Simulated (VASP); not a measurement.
# Zn3SnO (Pm-3m) in VASP: relaxation of cell and atoms with PBE

Aim: the relaxation of cell and atoms of Zn3SnO with PBE.

Program: VASP 6.6.1. These are calculated values, not measurements. Logs are shortened: lines on timing, memory, paths and dates and some standing lists are left out, and cuts for length are marked.

**1. The cell of the first run**

Symmetry: Pm-3m, No. 221, cubic system. Conventional cell: a = 4.090 Å, b = 4.090 Å, c = 4.090 Å, α = 90.00°, β = 90.00°, γ = 90.00°. Within 2.7 Å of Zn (site symmetry 4/mmm) lie 2 Sn at 2.04 Å. Sn (site symmetry m-3m) has 6 Zn at 2.04 Å within 2.7 Å. O (site symmetry m-3m) has 12 Zn at 2.89 Å and 8 Sn at 3.54 Å within 3.8 Å.

The cell was generated, and may not be a known phase.

**2. Relaxation of cell and atoms, PBE**

The input, INCAR:

```
PREC     = Accurate       # precision mode
ENCUT    = 1340           # plane-wave cutoff, eV
EDIFF    = 1E-7           # SCF threshold, eV
ISMEAR   = 0              # smearing method
SIGMA    = 0.1            # smearing width, eV
LREAL    = F              # projectors in reciprocal space
LASPH    = T              # aspherical terms in the spheres
NELM     = 120            # most SCF steps
ALGO     = Normal         # electronic algorithm
ISIF     = 3              # what is computed and relaxed
LWAVE    = F              # write WAVECAR
LCHARG   = F              # write CHGCAR
GGA      = PE             # functional
IBRION   = 2              # ionic algorithm
NSW      = 90             # ionic steps
EDIFFG   = -0.04          # ionic threshold
GGA_COMPAT= F            
NELMIN   = 4
```

The input, KPOINTS:

```
regular mesh
0
Gamma
  4 4 4
```

The input, POSCAR:

```
Zn3SnO
1.0
    4.0899745100      0.0000000000      0.0000000000
    0.0000000000      4.0899745100      0.0000000000
    0.0000000000      0.0000000000      4.0899745100
Zn Sn O
3 1 1
Direct
    0.0000000000      0.5000000000      0.5000000000
    0.5000000000      0.0000000000      0.5000000000
    0.5000000000      0.5000000000      0.0000000000
    0.5000000000      0.5000000000      0.5000000000
    0.0000000000      0.0000000000      0.0000000000
```

Potentials or basis: VASP PAW PBE potentials, release 64 (Zn, Sn_d, O_h).

Started as:

```console
cat potpaw_PBE.64/Zn/POTCAR potpaw_PBE.64/Sn_d/POTCAR potpaw_PBE.64/O_h/POTCAR > POTCAR
mpirun -np 1 vasp_std > vasp.out
```

OUTCAR:

```text
PREC = Accurate
   ENCUT = 1340
   EDIFF = 1E-7
   ISMEAR = 0
   LREAL = F
   LASPH = T
   NELM = 120
   ISIF = 3
   GGA = PE
   IBRION = 2
   NSW = 90
   EDIFFG = -0.04
   NELMIN = 4

 ion  position               nearest neighbor table
   1  0.000  0.500  0.500-   4 2.04   4 2.04   2 2.89   3 2.89   2 2.89   2 2.89   3 2.89   3 2.89
                             3 2.89   2 2.89
   2  0.500  0.000  0.500-   4 2.04   4 2.04   1 2.89   3 2.89   1 2.89   3 2.89   3 2.89   3 2.89
                             1 2.89   1 2.89
   3  0.500  0.500  0.000-   4 2.04   4 2.04   1 2.89   1 2.89   2 2.89   2 2.89   2 2.89   2 2.89
                             1 2.89   1 2.89
   4  0.500  0.500  0.500-   1 2.04   2 2.04   3 2.04   3 2.04   2 2.04   1 2.04
   5  0.000  0.000  0.000-

  LATTYP: Found a simple cubic cell.
 ALAT       =     4.0899745100

  Lattice vectors:

 A1 = (   4.0899745100,   0.0000000000,   0.0000000000)
 A2 = (   0.0000000000,   4.0899745100,   0.0000000000)
 A3 = (   0.0000000000,   0.0000000000,   4.0899745100)

Analysis of symmetry for initial positions (statically):
=====================================================================
 Subroutine PRICEL returns:
 Original cell was already a primitive cell.

 Routine SETGRP: Setting up the symmetry group for a
 simple cubic supercell.

 Subroutine GETGRP returns: Found 48 space group operations
 (whereof 48 operations were pure point group operations)
 out of a pool of 48 trial point group operations.

The static configuration has the point symmetry O_h .

Analysis of symmetry for dynamics (positions and initial velocities):
=====================================================================
 Subroutine PRICEL returns:
 Original cell was already a primitive cell.

 Routine SETGRP: Setting up the symmetry group for a
 simple cubic supercell.

 Subroutine GETGRP returns: Found 48 space group operations
 (whereof 48 operations were pure point group operations)
 out of a pool of 48 trial point group operations.

The dynamic configuration has the point symmetry O_h .

 Subroutine INISYM returns: Found 48 space group operations
 (whereof 48 operations are pure point group operations),
 and found     1 'primitive' translations

----------------------------------------------------------------------------------------

                                     Primitive cell

  volume of cell :      68.4166

  direct lattice vectors                    reciprocal lattice vectors
     4.089974510  0.000000000  0.000000000     0.244500301  0.000000000  0.000000000
     0.000000000  4.089974510  0.000000000     0.000000000  0.244500301  0.000000000
     0.000000000  0.000000000  4.089974510     0.000000000  0.000000000  0.244500301
[... 51 lines left out ...]
  0.500000  0.250000  0.000000     12.000000
  0.500000  0.500000  0.000000      3.000000
  0.250000  0.250000  0.250000      8.000000
  0.500000  0.250000  0.250000     12.000000
  0.500000  0.500000  0.250000      6.000000
  0.500000  0.500000  0.500000      1.000000
   k-points           NKPTS =     10   k-points in BZ     NKDIM =     10   number of bands    NBANDS=     33
   number of dos      NEDOS =    301   number of ions     NIONS =      5
   total plane-waves  NPLWV = 125000
   dimension x,y,z NGX =    50 NGY =   50 NGZ =   50
   dimension x,y,z NGXF=   100 NGYF=  100 NGZF=  100
   ions per type =               3   1   1
   NGX,Y,Z   is equivalent  to a cutoff of  20.32, 20.32, 20.32 a.u.
   NGXF,Y,Z  is equivalent  to a cutoff of  40.65, 40.65, 40.65 a.u.
 SYSTEM =  unknown system
   PREC   = accura    normal or accurate (medium, high low for compatibility)
   ISTART =      0    job   : 0-new  1-cont  2-samecut
   ICHARG =      2    charge: 1-file 2-atom 10-const
   ISPIN  =      1    spin polarized calculation?
   LNONCOLLINEAR =      F non collinear calculations
   LSORBIT =      F    spin-orbit coupling
   LASPH  =      T    aspherical Exc in radial PAW
   ENCUT  = 1340.0 eV  98.49 Ry    9.92 a.u.  12.21 12.21 12.21*2*pi/ulx,y,z
   NELM   =    120;   NELMIN=  4; NELMDL= -5     # of ELM steps
   EDIFF  = 0.1E-06   stopping-criterion for ELM
   LREAL  =      F    real-space projection
   EDIFFG = -.4E-01   stopping-criterion for IOM
   NSW    =     90    number of steps for IOM
   IBRION =      2    ionic relax: 0-MD 1-quasi-New 2-CG
   NFREE  =      1    steps in history (QN), initial steepest desc. (CG)
   ISIF   =      3    stress and relaxation
   ISYM   =      2    0-nonsym 1-usesym 2-fastsym
   POTIM  = 0.5000    time-step for ionic-motion
   TEBEG  =    0.0;   TEEND  =   0.0 temperature during run
   PSTRESS=    0.0 pullay stress
   NELECT =      56.0000    total number of electrons
   NUPDOWN=      -1.0000    fix difference up-down
   EMIN   =  10.00;   EMAX   =-10.00  energy-range for DOS
   EFERMI =   0.00;   METHOD = LEGACY
   ISMEAR =     0;   SIGMA  =   0.10  broadening in eV -4-tet -1-fermi 0-gaus
   EFERMI_NEDOS =   21; number of points for ismear=-14 and -15
   IALGO  =     38    algorithm
   IMIX   =      4    mixing-type and parameters
     AMIX     =   0.40;   BMIX     =  1.00
     AMIX_MAG =   1.60;   BMIX_MAG =  1.00
  volume/ion in A,a.u.               =      13.68        92.34
  Fermi-wavevector in a.u.,A,eV,Ry     =   1.531382  2.893893 31.907447  2.345131
  Thomas-Fermi vector in A             =   2.638734
   LORBIT       =      0    0 simple, 1 ext, 2 COOP (PROOUT), +10 PAW based schemes
   GGA     = PE    functional components
   LHFCALC =     F    Hartree Fock is set to
   AEXX    =    0.0000 exact exchange contribution
   IVDW    =     0    specifies the selected vdW correction
   LEPSILON=     F    determine dielectric tensor
   LRPA    =     F    only Hartree local field effects (RPA)
 conjugate gradient relaxation of ions
 non-spin polarized calculation
 Gauss-broadening in eV      SIGMA  =   0.10
  energy-cutoff  :     1340.00
  volume of cell :       68.42
 maximum number of plane-waves:      7689
 NGX is ok and might be reduce to    50

--------------------------------------- Ionic step        1  -------------------------------------------

 number of electron      56.0000009 magnetization

 Free energy of the ion-electron system (eV)
  ---------------------------------------------------
  ext. energy  EPLUGINS =         0.00000000
  ---------------------------------------------------
  free energy    TOTEN  =         1.12807574 eV

  energy without entropy =        1.13808370  energy(sigma->0) =        1.13307972

 E-fermi :   5.4915     XC(G=0): -11.6796

 val. band max:        5.4490066412   @ k =   0.5000   0.5000   0.0000
 cond. band min:       6.3831276799   @ k =   0.0000   0.0000   0.0000
 fundamental gap:      0.9341210387
 Fermi energy:         5.4914754713
[... 880 lines left out ...]
--------------------------------------- Ionic step        5  -------------------------------------------

 number of electron      55.9999986 magnetization

 Free energy of the ion-electron system (eV)
  ---------------------------------------------------
  ext. energy  EPLUGINS =         0.00000000
  ---------------------------------------------------
  free energy    TOTEN  =        -8.42386104 eV

  energy without entropy =       -8.38434229  energy(sigma->0) =       -8.40410167

 E-fermi :   0.5028     XC(G=0):  -8.4417

 val. band max:        0.4632212636   @ k =   0.2500   0.2500   0.0000
 cond. band min:       0.5083812013   @ k =   0.0000   0.0000   0.0000
 fundamental gap:      0.0451599378
 Fermi energy:         0.5027665336
[... 390 lines left out ...]
  FREE ENERGIE OF THE ION-ELECTRON SYSTEM (eV)
  ---------------------------------------------------
  free  energy   TOTEN  =        -8.4238610400 eV

  energy  without entropy=       -8.3843422917  energy(sigma->0) =       -8.40410167

 reached required accuracy - stopping structural energy minimisation
```

OSZICAR:

```text
N       E                     dE             d eps       ncg     rms          rms(c)
DAV:   1     0.648115610159E+03    0.64812E+03   -0.49052E+04   660   0.509E+03
DAV:   2     0.990540646082E+02   -0.54906E+03   -0.54178E+03   660   0.884E+02
DAV:   3     0.384799351778E+01   -0.95206E+02   -0.94068E+02   797   0.263E+02
[... 80 lines left out ...]
DAV:   8    -0.842385646543E+01   -0.64660E-05   -0.67561E-05   775   0.808E-02    0.134E-02
DAV:   9    -0.842386030909E+01   -0.38437E-05   -0.13300E-05   686   0.318E-02    0.476E-03
DAV:  10    -0.842386081218E+01   -0.50308E-06   -0.36412E-06   770   0.133E-02    0.207E-03
DAV:  11    -0.842386103705E+01   -0.22488E-06   -0.75380E-07   600   0.422E-03    0.160E-03
DAV:  12    -0.842386104000E+01   -0.29422E-08   -0.24587E-07   336   0.153E-03
   5 F= -.84238610E+01 E0= -.84041017E+01  d E =-.955194E+01
```

CONTCAR:

```text
Zn3SnO
   1.00000000000000
     5.0962181413776211   -0.0000000000000000   -0.0000000000000000
     0.0000000000000000    5.0962181413776211   -0.0000000000000000
     0.0000000000000000    0.0000000000000000    5.0962181413776211
  Zn              Sn              O
     3     1     1
Direct
     0.0000000000000000    0.5000000000000000    0.5000000000000000
     0.5000000000000000    0.0000000000000000    0.5000000000000000
     0.5000000000000000    0.5000000000000000    0.0000000000000000
     0.5000000000000000    0.5000000000000000    0.5000000000000000
     0.0000000000000000    0.0000000000000000    0.0000000000000000

  0.00000000E+00  0.00000000E+00  0.00000000E+00
  0.00000000E+00  0.00000000E+00  0.00000000E+00
  0.00000000E+00  0.00000000E+00  0.00000000E+00
  0.00000000E+00  0.00000000E+00  0.00000000E+00
  0.00000000E+00  0.00000000E+00  0.00000000E+00
```

Run time: 11 min. Hardware: 1 thread of AMD EPYC 7R43 (Zen 3), shared host; peak memory 0.4 GiB.

What came out:

| Item | Value |
| --- | --- |
| Free energy | -8.4239 eV |
| Relaxed volume | 26.47 Å³/atom |
| Relaxed cell | a = 5.096 Å, b = 5.096 Å, c = 5.096 Å, α = 90.00°, β = 90.00°, γ = 90.00° |
| Space group after relaxing (to 0.1 Å) | Pm-3m (No. 221) |
| Energy gained by relaxing | 1910.4 meV/atom |
| Ionic steps | 5 |
| Pressure after relaxing | -0.1 GPa |
| Band gap on the k mesh | zero (bands 28 and 29 overlap by 0.22 eV) |

Step by step:
| step | energy change (eV) | largest force (eV/Å) | pressure (GPa) | volume (Å³) |
| --- | --- | --- | --- | --- |
| 1 | 0.0000 | 0.0000 | 93.00 | 68.42 |
| 2 | -8.6714 | 0.0000 | -4.56 | 181.04 |
| 3 | -9.4980 | 0.0000 | 2.18 | 123.19 |
| 4 | -9.5416 | 0.0000 | -0.77 | 136.05 |
| 5 | -9.5519 | 0.0000 | -0.11 | 132.36 |

Final structure:
```yaml
crystal:
  lattice:
    - [5.09622, 0.00000, 0.00000]
    - [0.00000, 5.09622, 0.00000]
    - [0.00000, 0.00000, 5.09622]
  atoms:
    - { symbol: Zn, position: [0.00000, 0.50000, 0.50000] }
    - { symbol: Zn, position: [0.50000, 0.00000, 0.50000] }
    - { symbol: Zn, position: [0.50000, 0.50000, 0.00000] }
    - { symbol: Sn, position: [0.50000, 0.50000, 0.50000] }
    - { symbol: O, position: [0.00000, 0.00000, 0.00000] }
```

Caveat: the k points lie up to 0.31 Å⁻¹ apart in the final cell; the volume moved by over 15 % at a fixed basis, so the end points are rough; semilocal functionals underestimate gaps, and a narrow one can read as zero; spin-orbit coupling is left out, which moves the levels of the heavy elements.

The gap in the log of VASP goes by the Fermi energy; the results here count the filled bands.